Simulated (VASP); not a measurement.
Set up this calculation in VASP 6.6.1, as the native input.

```yaml
Task: single point
Functional: LDA
Potentials_or_basis: VASP PAW LDA potentials, release 64 (H)
Cutoff: 500 eV
k_mesh: 6 × 6 × 6
Occupations: gaussian, width 0.05 eV
Spin: no spin polarisation
Dipole_correction: no
Further_INCAR_settings: ALGO = Normal; EDIFF = 1e-06; NBANDS = 10
```

The structure of H lies in POSCAR:

```
H
1.0
    2.6365987868     -2.5797393409      0.0000000000
    2.6365987868      2.5797393409      0.0000000000
    0.0000000000      0.0000000000      4.1418180000
H
4
Direct
    0.9532956300      0.0467043700      0.0685088900
    0.4532956300      0.5467043700      0.4314911100
    0.5467043700      0.4532956300      0.5685088900
    0.0467043700      0.9532956300      0.9314911100
```

The input as run:

INCAR

```
SYSTEM = H
ALGO     = Normal         ! electronic algorithm
EDIFF    = 1E-6           ! SCF threshold, eV
ENCUT    = 500            ! plane-wave cutoff, eV
GGA_COMPAT= .FALSE.      
ISIF     = 2              ! what is computed and relaxed
ISMEAR   = 0              ! smearing method
LASPH    = .TRUE.         ! aspherical terms in the spheres
LCHARG   = .FALSE.        ! write CHGCAR
LREAL    = .FALSE.        ! projectors in reciprocal space
LWAVE    = .FALSE.        ! write WAVECAR
NBANDS   = 10             ! bands
NELM     = 120            ! most SCF steps
PREC     = Accurate       ! precision mode
SIGMA    = 0.05           ! smearing width, eV
```

KPOINTS

```
k-points
0
G
  6 6 6
  0 0 0
```

Potentials or basis: VASP PAW LDA potentials, release 64 (H).

The run is started by

```sh
$ cat potpaw_LDA.64/H/POTCAR > POTCAR
$ mpirun -np 1 vasp_std > vasp.out
```

It gave:

```yaml
Pressure: 0.4 GPa
Largest_force: 0.867 eV/Å
Band_gap_on_the_k_mesh: 8.69 eV (least direct gap 9.34 eV)
```

Run time: 13 s on 1 thread of Intel Xeon 8481C (shared host), peak memory 0.14 GiB.
